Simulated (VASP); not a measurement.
A run of VASP 6.6.1 is set up as follows.

Contents of INCAR:

```
ALGO = Normal
EDIFF = 1E-6
ENCUT = 520
GGA = PE
GGA_COMPAT = False
ISIF = 2
ISMEAR = -1
LASPH = True
LCHARG = True
LELF = True
LREAL = Auto
LVHAR = True
LWAVE = False
NBANDS = 192
NELECT = 298.0
NELM = 120
PREC = Accurate
SIGMA = 0.01
```

Contents of KPOINTS:

```
Automatic mesh
0
Gamma
  1 1 1
  0.25 0.25 0.25
```

Contents of POSCAR:

```
TiAl36N36
1.0
    9.3892708700      0.0000000900      0.0000000000
   -4.6946355100      8.1313470500      0.0000000000
    0.0000000000      0.0000000000     10.0348065900
Al N Ti
36 36 1
Direct
    0.2219521353      0.1113958086      0.2504197742
    0.1116124039      0.2222886293      0.5009779665
    0.2220076453      0.1116521007      0.7476211856
    0.1117310170      0.2221219902      1.0001415483
    0.2217297818      0.4441309611      0.2509904877
    0.1119980856      0.5553028252      0.5009887291
    0.2206726433      0.4433586413      0.7527996611
    0.1118833218      0.5559975441      1.0002991996
    0.2217081045      0.7770246358      0.2504930192
    0.1124790546      0.8892211764      0.5010711422
    0.2219989697      0.7764522829      0.7476451023
    0.1169385408      0.8917170728      0.9923672081
    0.5564993459      0.1117867611      0.2504764768
    0.4442345331      0.2208319174      0.5010293876
    0.5571521626      0.1116571393      0.7477151585
    0.4420703530      0.2170684573      0.9926309900
    0.5441842895      0.4193524062      0.2287382402
    0.4329478238      0.5499456527      0.5088352181
    0.5550562329      0.4431592856      0.7525081756
    0.4439550930      0.5556705343      0.9984608981
    0.5425341047      0.7915966336      0.2324316846
    0.4439392530      0.8896935422      0.5010005878
    0.5550866809      0.7783876289      0.7523999523
    0.4421830497      0.8914520455      0.9928810197
    0.8896953347      0.1122254301      0.2510083256
    0.7783069045      0.2217516875      0.5009728842
    0.8904470944      0.1133033573      0.7528980187
    0.7776347510      0.2218311331      1.0003538095
    0.8900919809      0.4434643974      0.2510831651
    0.7853248888      0.5479967713      0.5109668985
    0.8908531740      0.4427919381      0.7531396776
    0.7786721391      0.5542944978      0.9973965029
    0.9133737941      0.7891287727      0.2258005652
    0.7839839687      0.9014739974      0.5094265599
    0.8903484295      0.7784104996      0.7526186910
    0.7779141102      0.8900344415      0.9980379702
    0.2224978716      0.1109165523      0.4398981645
    0.1120440369      0.2217428402      0.1910955615
    0.2215848191      0.1121528788      0.9368382854
    0.1112248775      0.2224840459      0.6906673226
    0.2204368381      0.4432035625      0.4405090383
    0.1121675727      0.5561707011      0.1911515666
    0.2223606593      0.4445681580      0.9429515073
    0.1113935695      0.5543274641      0.6906327429
    0.2221298234      0.7778269629      0.4400977697
    0.1252706637      0.8959415880      0.1831964556
    0.2215588402      0.7762877345      0.9368812359
    0.1107073211      0.8881976068      0.6903611881
    0.5557923769      0.1114323303      0.4400906944
    0.4374770405      0.2082303154      0.1833277984
    0.5573180512      0.1121763644      0.9369859713
    0.4453562130      0.2227879279      0.6902586450
    0.5566170576      0.4444232828      0.4408114855
    0.4500370401      0.5588401198      0.1931976449
    0.5549110327      0.4435530703      0.9442656333
    0.4445553571      0.5552619919      0.6951685553
    0.5551172786      0.7790137244      0.4388933619
    0.4374487689      0.8960295159      0.1833496225
    0.5549685264      0.7786644588      0.9437749413
    0.4452735635      0.8883567403      0.6901568992
    0.8906673572      0.1135666593      0.4405501950
    0.7773999565      0.2214073411      0.1911920258
    0.8893020811      0.1116334003      0.9429140378
    0.7792557412      0.2222388146      0.6906106199
    0.8908206221      0.4429181165      0.4407912559
    0.7766537362      0.5561478193      0.1918073839
    0.8896031703      0.4440517540      0.9428049176
    0.7788946927      0.5546158468      0.6966533871
    0.8884628683      0.7768697955      0.4415320774
    0.7749260799      0.8843649012      0.1926806444
    0.8900322268      0.7785131886      0.9447436694
    0.7783980168      0.8892681478      0.6956310455
    0.6689875037      0.6663803557      0.3401595207
```

Potentials or basis: VASP PAW PBE potentials, release 64 (Al, N, Ti_sv).

Launch:

```bash
$ cat potpaw_PBE.64/Al/POTCAR potpaw_PBE.64/N/POTCAR potpaw_PBE.64/Ti_sv/POTCAR > POTCAR
$ mpirun -np 1 vasp_std > vasp.out
```

(1) What does it give for the largest force?

Results:

(1) 0.136 eV/Å.

Caveat: the cell carries a net charge on a neutralising background, which shifts energy and pressure.

Cost: the PBE single point behind this (73 atoms in its input) took 53 min on one MPI rank of virtual AMD Turin. The host was shared, so the time is rough.
